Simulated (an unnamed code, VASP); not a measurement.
**One calculation of Li, two programs**

```
Li
1.0
     6.98000    0.00000    0.00000
     0.00000    6.98000    0.00000
     0.00000    0.00000    6.98000
Li
17
Direct
  0.99457 0.98696 0.99972
  0.48563 0.98183 0.00396
  0.00538 0.51146 0.98782
  0.05243 0.93856 0.60129
  0.23765 0.24223 0.24862
  0.45338 0.53338 0.01484
  0.48737 0.99722 0.49367
  0.69565 0.30755 0.14882
  0.99265 0.48863 0.50218
  0.22414 0.75590 0.27006
  0.25772 0.25254 0.75997
  0.50548 0.47340 0.47998
  0.74742 0.73826 0.25756
  0.73603 0.24519 0.75164
  0.28703 0.70564 0.73630
  0.72943 0.73373 0.74959
  0.86082 0.11247 0.37680
```

Alike in both runs: functional PBEsol; k mesh 3 × 3 × 3; occupations fermi-dirac, width 0.15 eV; no spin polarisation.

The unnamed code relaxed the structure, and its values are those at the end. VASP's run is a single point on that final structure, the one shown.

|  | VASP | unnamed code |
| --- | --- | --- |
| version | VASP 6.6.1 | unnamed code |
| potentials or method | VASP PAW PBE potentials, release 64 (Li_sv) | scalar-relativistic, plane waves, PAW |
| plane-wave cutoff (eV) | 520 | 420 |
| valence electrons in the cell | 51 | 51 |

VASP gave:

```
rms of the force components (eV/Å) : 0.005
```

Task: Which values does the unnamed code return?

Result: rms of the force components (eV/Å): 0.004.

VASP's potentials were made for PBE, not for PBEsol. The functional is the same, so the differences come from potentials, cutoffs and numerics.

Noted on VASP's run: the cutoff is under 1.25 times that of the potentials, so the pressure is a little rough.

Time and hardware:

|  | unnamed code | VASP |
| --- | --- | --- |
| wall time | 23 s | not given |
| run on | 2 threads | 1 core |
| processor | AMD EPYC 9R05 (Zen 5) | AMD EPYC 9R45 (Zen 5) |
| launch command | `dft run input.yaml --threads 2 --pin off --max-ram 5120MiB --backend cpu --events-out ev --progress --plain --runs-dir out` | `mpirun -np 1 vasp_std > vasp.out` |

Each run was timed once on a shared host, so it is rough. The unnamed code's time covers its whole relaxation, of 13 steps. The unnamed code was a development build.
